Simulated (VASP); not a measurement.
# Yb2Ti (I4/mmm) in VASP: notebook

Yb2Ti is run at these levels: PBE; tasks: single point.

Program: VASP 6.6.1. These are calculated values, not measurements. Logs are shortened: lines on timing, memory, paths and dates and some standing lists are left out, and cuts for length are marked.

### 1 The cell of the first run

Symmetry: I4/mmm, No. 139, tetragonal system. The conventional cell has a = 4.712 Å, b = 4.712 Å, c = 5.283 Å, α = 90.00°, β = 90.00°, γ = 90.00°. Yb (site symmetry mmm) has 2 Ti at 2.36 Å and 2 Yb at 2.64 Å within 3.1 Å. Within 3.1 Å of Ti (site symmetry 4/mmm) lie 4 Yb at 2.36 Å.

The cell was generated, and may not be a known phase.

### 2 Single point, PBE

The input, INCAR:

```
SYSTEM = Yb2Ti
PREC = Accurate
ENCUT = 520
EDIFF = 1E-7
ISMEAR = 0
SIGMA = 0.1
LREAL = .FALSE.
LASPH = .TRUE.
NELM = 60
ALGO = Normal
ISIF = 2
LWAVE = .FALSE.
LCHARG = .FALSE.
GGA = PE
NBANDS = 37
```

The input, KPOINTS:

```
regular mesh
0
G
  6 6 6
  0 0 0
```

The input, POSCAR:

```
Yb2Ti
1.0
   -2.3558219800      2.3558219800      2.6412847000
    2.3558219800     -2.3558219800      2.6412847000
    2.3558219800      2.3558219800     -2.6412847000
Yb Ti
2 1
Direct
    0.5000000000      0.0000000000      0.5000000000
    0.0000000000      0.5000000000      0.5000000000
    0.0000000000      0.0000000000      0.0000000000
```

Potentials or basis: VASP PAW PBE potentials, release 64 (Yb, Ti_sv).

The run is started by

```bash
$ cat potpaw_PBE.64/Yb/POTCAR potpaw_PBE.64/Ti_sv/POTCAR > POTCAR
$ mpirun -np 1 vasp_std > vasp.out
```

OUTCAR:

```text
SYSTEM = Yb2Ti
   PREC = Accurate
   ENCUT = 520
   EDIFF = 1E-7
   ISMEAR = 0
   LREAL = .FALSE.
   LASPH = .TRUE.
   NELM = 60
   ISIF = 2
   GGA = PE

 ion  position               nearest neighbor table
   1  0.500  0.000  0.500-   3 2.36   3 2.36   2 2.64   2 2.64   2 3.33   2 3.33   2 3.33   2 3.33

   2  0.000  0.500  0.500-   3 2.36   3 2.36   1 2.64   1 2.64   1 3.33   1 3.33   1 3.33   1 3.33

   3  0.000  0.000  0.000-   1 2.36   2 2.36   2 2.36   1 2.36

  LATTYP: Found a body centered tetragonal cell.
 ALAT       =     4.7116439600
 C/A-ratio  =     1.1211732985

  Lattice vectors:

 A1 = (  -2.3558219800,   2.3558219800,   2.6412847000)
 A2 = (   2.3558219800,  -2.3558219800,   2.6412847000)
 A3 = (   2.3558219800,   2.3558219800,  -2.6412847000)

Analysis of symmetry for initial positions (statically):
=====================================================================
 Subroutine PRICEL returns:
 Original cell was already a primitive cell.

 Routine SETGRP: Setting up the symmetry group for a
 body centered tetragonal supercell.

 Subroutine GETGRP returns: Found 16 space group operations
 (whereof 16 operations were pure point group operations)
 out of a pool of 16 trial point group operations.

The static configuration has the point symmetry D_4h.

Analysis of symmetry for dynamics (positions and initial velocities):
=====================================================================
 Subroutine PRICEL returns:
 Original cell was already a primitive cell.

 Routine SETGRP: Setting up the symmetry group for a
 body centered tetragonal supercell.

 Subroutine GETGRP returns: Found 16 space group operations
 (whereof 16 operations were pure point group operations)
 out of a pool of 16 trial point group operations.

The dynamic configuration has the point symmetry D_4h.

 Subroutine INISYM returns: Found 16 space group operations
 (whereof 16 operations are pure point group operations),
 and found     1 'primitive' translations

----------------------------------------------------------------------------------------

                                     Primitive cell

  volume of cell :      58.6354

  direct lattice vectors                    reciprocal lattice vectors
    -2.355821980  2.355821980  2.641284700     0.000000000  0.212240146  0.189301820
     2.355821980 -2.355821980  2.641284700     0.212240146  0.000000000  0.189301820
     2.355821980  2.355821980 -2.641284700     0.212240146  0.212240146  0.000000000

  length of vectors
     4.251609021  4.251609021  4.251609021     0.284395953  0.284395953  0.300152892

  position of ions in fractional coordinates (direct lattice)
     0.500000000  0.000000000  0.500000000
     0.000000000  0.500000000  0.500000000
     0.000000000  0.000000000  0.000000000

  ion indices of the primitive-cell ions
   primitive index   ion index
                 1           1
                 2           2
                 3           3

----------------------------------------------------------------------------------------

 KPOINTS: regular mesh

Automatic generation of k-mesh.
 Grid dimensions read from file:
 generate k-points for:    6    6    6

 Generating k-lattice:

  Cartesian coordinates                     Fractional coordinates (reciprocal lattice)
     0.000000000  0.035373358  0.031550303     0.166666667  0.000000000  0.000000000
     0.035373358  0.000000000  0.031550303     0.000000000  0.166666667  0.000000000
     0.035373358  0.035373358  0.000000000     0.000000000  0.000000000  0.166666667

  Length of vectors
     0.047399326  0.047399326  0.050025482

  Shift w.r.t. Gamma in fractional coordinates (k-lattice)
     0.000000000  0.000000000  0.000000000

 Subroutine IBZKPT returns following result:
 ===========================================

 Found     30 irreducible k-points:

 Following reciprocal coordinates:
            Coordinates               Weight
  0.000000  0.000000  0.000000      1.000000
  0.166667 -0.000000  0.000000      8.000000
  0.333333 -0.000000  0.000000      8.000000
  0.500000 -0.000000  0.000000      4.000000
  0.166667  0.166667  0.000000      8.000000
  0.333333  0.166667  0.000000     16.000000
[... 16 lines left out ...]
 -0.333333 -0.333333  0.166667      8.000000
 -0.166667 -0.333333  0.166667      8.000000
 [... further k-points ...]
   k-points           NKPTS =     30   k-points in BZ     NKDIM =     30   number of bands    NBANDS=     37
   number of dos      NEDOS =    301   number of ions     NIONS =      3
   total plane-waves  NPLWV =  32768
   dimension x,y,z NGX =    32 NGY =   32 NGZ =   32
   dimension x,y,z NGXF=    64 NGYF=   64 NGZF=   64
   ions per type =               2   1
   NGX,Y,Z   is equivalent  to a cutoff of  12.51, 12.51, 12.51 a.u.
   NGXF,Y,Z  is equivalent  to a cutoff of  25.03, 25.03, 25.03 a.u.
 SYSTEM =  Yb2Ti
   PREC   = accura    normal or accurate (medium, high low for compatibility)
   ISTART =      0    job   : 0-new  1-cont  2-samecut
   ICHARG =      2    charge: 1-file 2-atom 10-const
   ISPIN  =      1    spin polarized calculation?
   LNONCOLLINEAR =      F non collinear calculations
   LSORBIT =      F    spin-orbit coupling
   LASPH  =      T    aspherical Exc in radial PAW
   ENCUT  =  520.0 eV  38.22 Ry    6.18 a.u.   7.91  7.91  7.91*2*pi/ulx,y,z
   NELM   =     60;   NELMIN=  2; NELMDL= -5     # of ELM steps
   EDIFF  = 0.1E-06   stopping-criterion for ELM
   LREAL  =      F    real-space projection
   EDIFFG = 0.1E-05   stopping-criterion for IOM
   NSW    =      0    number of steps for IOM
   IBRION =     -1    ionic relax: 0-MD 1-quasi-New 2-CG
   NFREE  =      0    steps in history (QN), initial steepest desc. (CG)
   ISIF   =      2    stress and relaxation
   ISYM   =      2    0-nonsym 1-usesym 2-fastsym
   POTIM  = 0.5000    time-step for ionic-motion
   TEBEG  =    0.0;   TEEND  =   0.0 temperature during run
   PSTRESS=    0.0 pullay stress
   NELECT =      60.0000    total number of electrons
   NUPDOWN=      -1.0000    fix difference up-down
   EMIN   =  10.00;   EMAX   =-10.00  energy-range for DOS
   EFERMI =   0.00;   METHOD = LEGACY
   ISMEAR =     0;   SIGMA  =   0.10  broadening in eV -4-tet -1-fermi 0-gaus
   EFERMI_NEDOS =   21; number of points for ismear=-14 and -15
   IALGO  =     38    algorithm
   IMIX   =      4    mixing-type and parameters
     AMIX     =   0.40;   BMIX     =  1.00
     AMIX_MAG =   1.60;   BMIX_MAG =  1.00
  volume/ion in A,a.u.               =      19.55       131.90
  Fermi-wavevector in a.u.,A,eV,Ry     =   1.649701  3.117483 37.028431  2.721513
  Thomas-Fermi vector in A             =   2.738776
   LORBIT       =      0    0 simple, 1 ext, 2 COOP (PROOUT), +10 PAW based schemes
   GGA     = PE    functional components
   LHFCALC =     F    Hartree Fock is set to
   AEXX    =    0.0000 exact exchange contribution
   IVDW    =     0    specifies the selected vdW correction
   LEPSILON=     F    determine dielectric tensor
   LRPA    =     F    only Hartree local field effects (RPA)
 non-spin polarized calculation
 Gauss-broadening in eV      SIGMA  =   0.10
  energy-cutoff  :      520.00
  volume of cell :       58.64
 maximum number of plane-waves:      1594
   NGX = 15   NGY = 15   NGZ = 15

 number of electron      59.9999968 magnetization

 Free energy of the ion-electron system (eV)
  ---------------------------------------------------
  ext. energy  EPLUGINS =         0.00000000
  ---------------------------------------------------
  free energy    TOTEN  =        -9.80279045 eV

  energy without entropy =       -9.77630763  energy(sigma->0) =       -9.78954904

 E-fermi :   4.3990     XC(G=0): -11.8456

 val. band max:        4.3574714890   @ k =  -0.1667   0.1667   0.0000
 cond. band min:       4.4013490595   @ k =   0.1667  -0.0000   0.0000
 fundamental gap:      0.0438775704
 Fermi energy:         4.3990011740

 k-point     1 :       0.0000    0.0000    0.0000
  band No.  band energies     occupation
      1     -51.6393      2.00000
      2     -47.2090      2.00000
      3     -46.8976      2.00000
      4     -28.3549      2.00000
      5     -28.3549      2.00000
      6     -27.8983      2.00000
[... 29 lines left out ...]
     36       9.6289      0.00000
     37      10.7452      0.00000

 k-point     2 :       0.1667   -0.0000    0.0000
  band No.  band energies     occupation
      1     -51.6354      2.00000
      2     -47.1931      2.00000
      3     -46.9231      2.00000
      4     -28.3560      2.00000
      5     -28.2923      2.00000
      6     -27.8996      2.00000
[... 29 lines left out ...]
     36       9.3638      0.00000
     37      10.2942      0.00000

 k-point     3 :       0.3333   -0.0000    0.0000
  band No.  band energies     occupation
      1     -51.6277      2.00000
      2     -47.1469      2.00000
      3     -46.9887      2.00000
      4     -28.3583      2.00000
      5     -28.1630      2.00000
      6     -27.9026      2.00000
[... 29 lines left out ...]
     36       9.1968      0.00000
     37       9.5840      0.00000

 k-point     4 :       0.5000   -0.0000    0.0000
  band No.  band energies     occupation
      1     -51.6238      2.00000
      2     -47.0892      2.00000
      3     -47.0561      2.00000
      4     -28.3595      2.00000
      5     -28.0960      2.00000
      6     -27.9041      2.00000
[... 29 lines left out ...]
     36       8.6304      0.00000
     37       9.2810      0.00000
[... 683 lines left out ...]
      1     -51.6263      2.00000
      2     -47.1474      2.00000
      3     -46.9885      2.00000
      4     -28.3628      2.00000
      5     -28.1676      2.00000
      6     -27.9080      2.00000
[... 29 lines left out ...]
     36       8.2145      0.00000
     37       8.6157      0.00000

 k-point    23 :      -0.3333   -0.3333    0.1667
  band No.  band energies     occupation
      1     -51.6292      2.00000
      2     -47.1423      2.00000
      3     -46.9854      2.00000
      4     -28.3017      2.00000
      5     -28.3011      2.00000
      6     -27.9104      2.00000
[... 29 lines left out ...]
     36       7.8016      0.00000
     37       9.0355      0.00000

 k-point    24 :      -0.1667   -0.3333    0.1667
  band No.  band energies     occupation
      1     -51.6334      2.00000
      2     -47.0645      2.00000
      3     -47.0562      2.00000
      4     -28.3626      2.00000
      5     -28.2990      2.00000
      6     -27.9072      2.00000
[... 29 lines left out ...]
     36       9.4190      0.00000
     37       9.5703      0.00000

 [... further k-points ...]
[... 5 lines left out ...]
  --------------------------------------------------------------------------------------
  -------------------------------------------------------------------------------------
  Total       10.4980758     10.4980758      7.7985459      0.0000000      0.0000000      0.0000000
  in kB      286.8534921    286.8534921    213.0904903      0.0000000      0.0000000      0.0000000
  external PRESSURE =     262.2658249 kB  Pullay stress =       0.0000000 kB

 VOLUME and BASIS-vectors are now :
 -----------------------------------------------------------------------------
  energy-cutoff  :      520.00
  volume of cell :       58.64
      direct lattice vectors                 reciprocal lattice vectors
    -2.355821980  2.355821980  2.641284700     0.000000000  0.212240146  0.189301820
     2.355821980 -2.355821980  2.641284700     0.212240146  0.000000000  0.189301820
     2.355821980  2.355821980 -2.641284700     0.212240146  0.212240146  0.000000000

 POSITION                                       TOTAL-FORCE (eV/Angst)
 -----------------------------------------------------------------------------------
      0.00000      2.35582      0.00000        -0.000000      0.000000     -0.000000
      2.35582      0.00000      0.00000        -0.000000      0.000000      0.000000
      0.00000      0.00000      0.00000         0.000000     -0.000000      0.000000
 -----------------------------------------------------------------------------------
    total drift:                               -0.000000     -0.000000      0.000000

  FREE ENERGIE OF THE ION-ELECTRON SYSTEM (eV)
  ---------------------------------------------------
  free  energy   TOTEN  =        -9.8027904500 eV

  energy  without entropy=       -9.7763076285  energy(sigma->0) =       -9.78954904
```

Wall time 4.6 min (1 thread of Intel Xeon Platinum 8375C at 2.90GHz (Ice Lake), shared host); peak memory 0.22 GiB.

Results:

```yaml
Free_energy: -9.8028 eV
Pressure: 26.2 GPa
Band_gap_on_the_k_mesh: zero (bands 30 and 31 overlap by 1.44 eV)
```

Stress tensor (GPa, compression positive):
```
28.69  0.00  0.00
 0.00 28.69  0.00
 0.00  0.00 21.31
```

Caveat: the stress differs along the axes, from 21 to 29 GPa; spin-orbit coupling is left out, which moves the levels of the heavy elements.

### 3 Single point, PBE

This run uses another cell than the first one, of 30.83 Å³/atom.

The input, INCAR:

```
SYSTEM = Yb2Ti
ALGO = Normal
EDIFF = 1E-7
ENCUT = 520
GGA = PE
ISIF = 2
ISMEAR = 0
LASPH = .True.
LCHARG = .False.
LREAL = .False.
LWAVE = .False.
NBANDS = 37
NELM = 60
PREC = Accurate
SIGMA = 0.1
```

The input, KPOINTS:

```
k-points
0
Gamma
  6 6 6
  0 0 0
```

The input, POSCAR:

```
Yb2Ti
1.0
   -2.7432922926      2.7432922926      3.0725962444
    2.7432922926     -2.7432922926      3.0725962444
    2.7432922926      2.7432922926     -3.0725962444
Yb Ti
2 1
Direct
    0.5000000000      0.0000000000      0.5000000000
    0.0000000000      0.5000000000      0.5000000000
    0.0000000000      0.0000000000      0.0000000000
```

Potentials or basis: VASP PAW PBE potentials, release 64 (Yb, Ti_sv).

The run is started by

```bash
$ cat potpaw_PBE.64/Yb/POTCAR potpaw_PBE.64/Ti_sv/POTCAR > POTCAR
$ mpirun -np 1 vasp_std > vasp.out
```

Wall time 8.2 min (1 thread of Intel Xeon Platinum 8375C at 2.90GHz (Ice Lake), shared host); peak memory 0.3 GiB.

Results (log left out):

| Item | Value |
| --- | --- |
| Free energy | -11.6837 eV |
| Pressure | 0.0 GPa |
| Band gap on the k mesh | zero (bands 30 and 31 overlap by 0.66 eV) |

Stress tensor (GPa, compression positive):
```
 0.03  0.00  0.00
 0.00  0.03  0.00
 0.00  0.00 -0.11
```

Levels at points of the mesh, in eV from the Fermi level:
```tsv
k point	band 28	band 29	band 30	band 31	band 32	band 33
(0.00, 0.00, 0.00)	-0.36	-0.34	-0.34	-0.34	-0.18	1.45
(0.50, 0.00, 0.00)	-0.36	-0.24	0.01	0.50	1.07	1.13
(0.50, 0.50, 0.00)	-0.32	-0.31	0.32	1.03	1.07	1.17
(0.50, 0.50, 0.50)	-0.34	-0.34	-0.30	0.28	0.28	0.43
```

Caveat: spin-orbit coupling is left out, which moves the levels of the heavy elements. Spin polarisation is off, so any magnetic state and its effect on volume and gap are missing.

The gap in the log of VASP goes by the Fermi energy; the results here count the filled bands.